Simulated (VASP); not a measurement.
# Cr (Im-3m) in VASP: further runs

The runs below take Cr through single point, with PBE.

Everything below comes from runs of VASP 6.6.1. Logs are shortened: lines on timing, memory, paths and dates and some standing lists are left out, and cuts for length are marked.

## (1) The cell of the first run

The structure is cubic, space group Im-3m (No. 229). The conventional cell has a = 2.969 Å, b = 2.969 Å, c = 2.969 Å, α = 90.00°, β = 90.00°, γ = 90.00°. Cr (site symmetry m-3m) has 14 Cr at 2.57 to 2.97 Å within 3.4 Å.

## (2) Single point, PBE

INCAR

```
SYSTEM = Cr
PREC = Accurate ; ENCUT = 520
EDIFF = 1E-6 ; ISMEAR = -1
SIGMA = 0.05 ; LREAL = .False.
LASPH = .True. ; NELM = 80
ALGO = Normal ; ISIF = 2
LWAVE = .False. ; LCHARG = .True.
GGA = PE ; LELF = .True.
LVHAR = .True. ; NBANDS = 32
```

KPOINTS

```
regular mesh
0
Gamma
  10 10 10
  0 0 0
```

POSCAR

```
Cr
1.0
    2.9688993551      2.9688993551      0.0000000000
    2.9688993551      0.0000000000      2.9688993551
    2.9688993551      0.0000000000     -2.9688993551
Cr
4
Direct
    0.0000000000      0.0000000000      0.0000000000
    0.0000000000      0.5000000000      0.5000000000
    0.5000000000      0.2500000000      0.7500000000
    0.5000000000      0.7500000000      0.2500000000
```

Potentials or basis: VASP PAW PBE potentials, release 64 (Cr_pv).

Command:

```
> cat potpaw_PBE.64/Cr_pv/POTCAR > POTCAR
> mpirun -np 1 vasp_std > vasp.out
```

OUTCAR:

```text
SYSTEM = Cr
   PREC = Accurate
   ENCUT = 520
   EDIFF = 1E-6
   ISMEAR = -1
   LREAL = .False.
   LASPH = .True.
   NELM = 80
   ISIF = 2
   GGA = PE

 ion  position               nearest neighbor table
   1  0.000  0.000  0.000-   3 2.57   4 2.57   4 2.57   3 2.57   4 2.57   3 2.57   3 2.57   4 2.57
                             2 2.97   2 2.97   2 2.97   2 2.97   2 2.97   2 2.97
   2  0.000  0.500  0.500-   3 2.57   4 2.57   3 2.57   4 2.57   3 2.57   4 2.57   3 2.57   4 2.57
                             1 2.97   1 2.97   1 2.97   1 2.97   1 2.97   1 2.97
   3  0.500  0.250  0.750-   1 2.57   2 2.57   1 2.57   2 2.57   1 2.57   2 2.57   1 2.57   2 2.57
                             4 2.97   4 2.97   4 2.97   4 2.97   4 2.97   4 2.97
   4  0.500  0.750  0.250-   1 2.57   2 2.57   2 2.57   1 2.57   2 2.57   1 2.57   1 2.57   2 2.57
                             3 2.97   3 2.97   3 2.97   3 2.97   3 2.97   3 2.97

  LATTYP: Found a face centered cubic cell.
 ALAT       =     5.9377987102

  Lattice vectors:

 A1 = (   2.9688993551,   2.9688993551,   0.0000000000)
 A2 = (   2.9688993551,   0.0000000000,  -2.9688993551)
 A3 = (   0.0000000000,   2.9688993551,  -2.9688993551)

Analysis of symmetry for initial positions (statically):
=====================================================================
 Subroutine PRICEL returns following result:

  LATTYP: Found a body centered cubic cell.
 ALAT       =     2.9688993551

  Lattice vectors:

 A1 = (   1.4844496775,  -1.4844496776,  -1.4844496775)
 A2 = (  -1.4844496775,   1.4844496776,  -1.4844496776)
 A3 = (   1.4844496776,   1.4844496776,   1.4844496775)

   4 primitive cells build up your supercell.

 Routine SETGRP: Setting up the symmetry group for a
 face centered cubic supercell.

 Subroutine GETGRP returns: Found 48 space group operations
 (whereof 48 operations were pure point group operations)
 out of a pool of 48 trial point group operations.

The static configuration has the point symmetry O_h .

Analysis of symmetry for dynamics (positions and initial velocities):
=====================================================================
 Subroutine PRICEL returns following result:

  LATTYP: Found a body centered cubic cell.
 ALAT       =     2.9688993551

  Lattice vectors:

 A1 = (   1.4844496775,  -1.4844496776,  -1.4844496775)
 A2 = (  -1.4844496775,   1.4844496776,  -1.4844496776)
 A3 = (   1.4844496776,   1.4844496776,   1.4844496775)

   4 primitive cells build up your supercell.

 Routine SETGRP: Setting up the symmetry group for a
 face centered cubic supercell.

 Subroutine GETGRP returns: Found 48 space group operations
 (whereof 48 operations were pure point group operations)
 out of a pool of 48 trial point group operations.

The dynamic configuration has the point symmetry O_h .

 Subroutine INISYM returns: Found 48 space group operations
 (whereof 48 operations are pure point group operations),
 and found     4 'primitive' translations

----------------------------------------------------------------------------------------

                                     Primitive cell

  volume of cell :      13.0845

  direct lattice vectors                    reciprocal lattice vectors
     1.484449678 -1.484449678 -1.484449678     0.336825160 -0.000000000 -0.336825160
    -1.484449678  1.484449678 -1.484449678     0.000000000  0.336825160 -0.336825160
     1.484449678  1.484449678  1.484449678     0.336825160  0.336825160  0.000000000

  length of vectors
     2.571142263  2.571142263  2.571142263     0.476342709  0.476342709  0.476342709

  position of ions in fractional coordinates (direct lattice)
     0.000000000  0.000000000  0.000000000

  ion indices of the primitive-cell ions
   primitive index   ion index
                 1           1

----------------------------------------------------------------------------------------

 KPOINTS: regular mesh

Automatic generation of k-mesh.
 Grid dimensions read from file:
 generate k-points for:   10   10   10

 Generating k-lattice:

  Cartesian coordinates                     Fractional coordinates (reciprocal lattice)
     0.000000000  0.033682516  0.000000000     0.100000000  0.000000000  0.000000000
     0.016841258 -0.016841258  0.016841258     0.000000000  0.100000000  0.000000000
     0.016841258 -0.016841258 -0.016841258     0.000000000  0.000000000  0.100000000

  Length of vectors
     0.033682516  0.029169915  0.029169915

  Shift w.r.t. Gamma in fractional coordinates (k-lattice)
     0.000000000  0.000000000  0.000000000

 Subroutine IBZKPT returns following result:
 ===========================================

 Found     47 irreducible k-points:

 Following reciprocal coordinates:
            Coordinates               Weight
  0.000000  0.000000  0.000000      1.000000
  0.100000  0.000000  0.000000      6.000000
  0.200000  0.000000  0.000000      6.000000
  0.300000  0.000000  0.000000      6.000000
  0.400000  0.000000  0.000000      6.000000
  0.500000  0.000000  0.000000      3.000000
[... 16 lines left out ...]
  0.000000  0.400000  0.000000      8.000000
  0.100000  0.400000  0.000000     24.000000
 [... further k-points ...]
   k-points           NKPTS =     47   k-points in BZ     NKDIM =     47   number of bands    NBANDS=     32
   number of dos      NEDOS =    301   number of ions     NIONS =      4
   total plane-waves  NPLWV =  32768
   dimension x,y,z NGX =    32 NGY =   32 NGZ =   32
   dimension x,y,z NGXF=    64 NGYF=   64 NGZF=   64
   ions per type =               4
   NGX,Y,Z   is equivalent  to a cutoff of  12.67, 12.67, 12.67 a.u.
   NGXF,Y,Z  is equivalent  to a cutoff of  25.34, 25.34, 25.34 a.u.
 SYSTEM =  Cr
   PREC   = accura    normal or accurate (medium, high low for compatibility)
   ISTART =      0    job   : 0-new  1-cont  2-samecut
   ICHARG =      2    charge: 1-file 2-atom 10-const
   ISPIN  =      1    spin polarized calculation?
   LNONCOLLINEAR =      F non collinear calculations
   LSORBIT =      F    spin-orbit coupling
   LASPH  =      T    aspherical Exc in radial PAW
   ENCUT  =  520.0 eV  38.22 Ry    6.18 a.u.   7.81  7.81  7.81*2*pi/ulx,y,z
   NELM   =     80;   NELMIN=  2; NELMDL= -5     # of ELM steps
   EDIFF  = 0.1E-05   stopping-criterion for ELM
   LREAL  =      F    real-space projection
   EDIFFG = 0.1E-04   stopping-criterion for IOM
   NSW    =      0    number of steps for IOM
   IBRION =     -1    ionic relax: 0-MD 1-quasi-New 2-CG
   NFREE  =      0    steps in history (QN), initial steepest desc. (CG)
   ISIF   =      2    stress and relaxation
   ISYM   =      2    0-nonsym 1-usesym 2-fastsym
   POTIM  = 0.5000    time-step for ionic-motion
   TEBEG  =    0.0;   TEEND  =   0.0 temperature during run
   PSTRESS=    0.0 pullay stress
   NELECT =      48.0000    total number of electrons
   NUPDOWN=      -1.0000    fix difference up-down
   EMIN   =  10.00;   EMAX   =-10.00  energy-range for DOS
   EFERMI =   0.00;   METHOD = LEGACY
   ISMEAR =    -1;   SIGMA  =   0.05  broadening in eV -4-tet -1-fermi 0-gaus
   EFERMI_NEDOS =   21; number of points for ismear=-14 and -15
   IALGO  =     38    algorithm
   IMIX   =      4    mixing-type and parameters
     AMIX     =   0.40;   BMIX     =  1.00
     AMIX_MAG =   1.60;   BMIX_MAG =  1.00
  volume/ion in A,a.u.               =      13.08        88.30
  Fermi-wavevector in a.u.,A,eV,Ry     =   1.590559  3.005721 34.421077  2.529878
  Thomas-Fermi vector in A             =   2.689235
   LORBIT       =      0    0 simple, 1 ext, 2 COOP (PROOUT), +10 PAW based schemes
   GGA     = PE    functional components
   LHFCALC =     F    Hartree Fock is set to
   AEXX    =    0.0000 exact exchange contribution
   IVDW    =     0    specifies the selected vdW correction
   LEPSILON=     F    determine dielectric tensor
   LRPA    =     F    only Hartree local field effects (RPA)
 non-spin polarized calculation
  energy-cutoff  :      520.00
  volume of cell :       52.34
 maximum number of plane-waves:      1423
   NGX = 15   NGY = 15   NGZ = 15

 number of electron      47.9999956 magnetization

 Free energy of the ion-electron system (eV)
  ---------------------------------------------------
  ext. energy  EPLUGINS =         0.00000000
  ---------------------------------------------------
  free energy    TOTEN  =       -37.53745080 eV

  energy without entropy =      -37.51184810  energy(sigma->0) =      -37.52464945

 E-fermi :   9.2963     XC(G=0): -12.9660

 val. band max:        9.2776677999   @ k =   0.3000   0.2000   0.0000
 cond. band min:       9.2991762761   @ k =   0.5000   0.2000   0.0000
 fundamental gap:      0.0215084762
 Fermi energy:         9.2963411158

 k-point     1 :       0.0000    0.0000    0.0000
  band No.  band energies     occupation
      1     -34.0207      2.00000
      2     -34.0207      2.00000
      3     -34.0207      2.00000
      4     -33.8929      2.00000
      5     -33.8929      2.00000
      6     -33.8929      2.00000
[... 24 lines left out ...]
     31      11.3276      0.00000
     32      11.3276      0.00000

 k-point     2 :       0.1000    0.0000    0.0000
  band No.  band energies     occupation
      1     -34.0203      2.00000
      2     -34.0096      2.00000
      3     -34.0096      2.00000
      4     -33.9878      2.00000
      5     -33.9878      2.00000
      6     -33.8832      2.00000
[... 24 lines left out ...]
     31      11.0964      0.00000
     32      11.0964      0.00000

 k-point     3 :       0.2000    0.0000    0.0000
  band No.  band energies     occupation
      1     -34.0743      2.00000
      2     -34.0743      2.00000
      3     -34.0164      2.00000
      4     -33.9775      2.00000
      5     -33.9775      2.00000
      6     -33.8575      2.00000
[... 24 lines left out ...]
     31      10.5616      0.00000
     32      10.5616      0.00000

 k-point     4 :       0.3000    0.0000    0.0000
  band No.  band energies     occupation
      1     -34.1435      2.00000
      2     -34.1435      2.00000
      3     -34.0021      2.00000
      4     -33.9280      2.00000
      5     -33.9280      2.00000
      6     -33.8257      2.00000
[... 654 lines left out ...]
     31      10.7357      0.00000
     32      10.9846      0.00000

 k-point    23 :       0.0000    0.4000    0.0000
  band No.  band energies     occupation
      1     -34.0556      2.00000
      2     -34.0352      2.00000
      3     -34.0352      2.00000
      4     -34.0240      2.00000
      5     -34.0240      2.00000
      6     -33.8975      2.00000
[... 24 lines left out ...]
     31      10.4723      0.00000
     32      10.7221      0.00000

 k-point    24 :       0.1000    0.4000    0.0000
  band No.  band energies     occupation
      1     -34.0790      2.00000
      2     -34.0717      2.00000
      3     -34.0667      2.00000
      4     -33.9814      2.00000
      5     -33.9460      2.00000
      6     -33.8367      2.00000
[... 24 lines left out ...]
     31      10.5037      0.00000
     32      10.5921      0.00000

 [... further k-points ...]
[... 5 lines left out ...]
  --------------------------------------------------------------------------------------
  -------------------------------------------------------------------------------------
  Total       -8.1522568     -8.1522568     -8.1522568      0.0000000     -0.0000000     -0.0000000
  in kB     -249.5582978   -249.5582978   -249.5582978      0.0000000     -0.0000000     -0.0000000
  external PRESSURE =    -249.5582978 kB  Pullay stress =       0.0000000 kB

 VOLUME and BASIS-vectors are now :
 -----------------------------------------------------------------------------
  energy-cutoff  :      520.00
  volume of cell :       52.34
      direct lattice vectors                 reciprocal lattice vectors
     2.968899355  2.968899355  0.000000000     0.000000000  0.336825160  0.000000000
     2.968899355  0.000000000  2.968899355     0.168412580 -0.168412580  0.168412580
     2.968899355  0.000000000 -2.968899355     0.168412580 -0.168412580 -0.168412580

 POSITION                                       TOTAL-FORCE (eV/Angst)
 -----------------------------------------------------------------------------------
      0.00000      0.00000      0.00000        -0.000000      0.000000     -0.000000
      2.96890      0.00000      0.00000         0.000000      0.000000      0.000000
      4.45335      1.48445     -1.48445         0.000000      0.000000      0.000000
      4.45335      1.48445      1.48445        -0.000000     -0.000000     -0.000000
 -----------------------------------------------------------------------------------
    total drift:                                0.000000      0.000000      0.000000

  FREE ENERGIE OF THE ION-ELECTRON SYSTEM (eV)
  ---------------------------------------------------
  free  energy   TOTEN  =       -37.5374507972 eV

  energy  without entropy=      -37.5118481040  energy(sigma->0) =      -37.52464945
```

Run time: 88 s. Hardware: 1 thread of Intel Xeon 8259CL, shared host; peak memory 0.2 GiB.

What came out:

```
Free energy            : -37.5375 eV
Pressure               : -25.0 GPa
Band gap on the k mesh : zero (bands 24 and 25 overlap by 0.31 eV)
```

Levels at points of the mesh, in eV from the Fermi level:
```csv
k point,band 22,band 23,band 24,band 25,band 26,band 27
"(0.00, 0.00, 0.00)",-0.78,-0.78,-0.78,0.97,0.97,1.28
"(0.50, 0.00, 0.00)",-0.36,-0.36,-0.36,0.56,0.56,0.86
"(0.00, 0.50, 0.00)",-1.72,-1.72,-1.72,0.97,0.97,0.97
```

Caveat: the cell stands under tension; the run has no spin polarisation. Spin polarisation is off, so any magnetic state and its effect on volume and gap are missing.

(Continued in part 2 of 2.)

The gap in the log of VASP goes by the Fermi energy; the results here count the filled bands.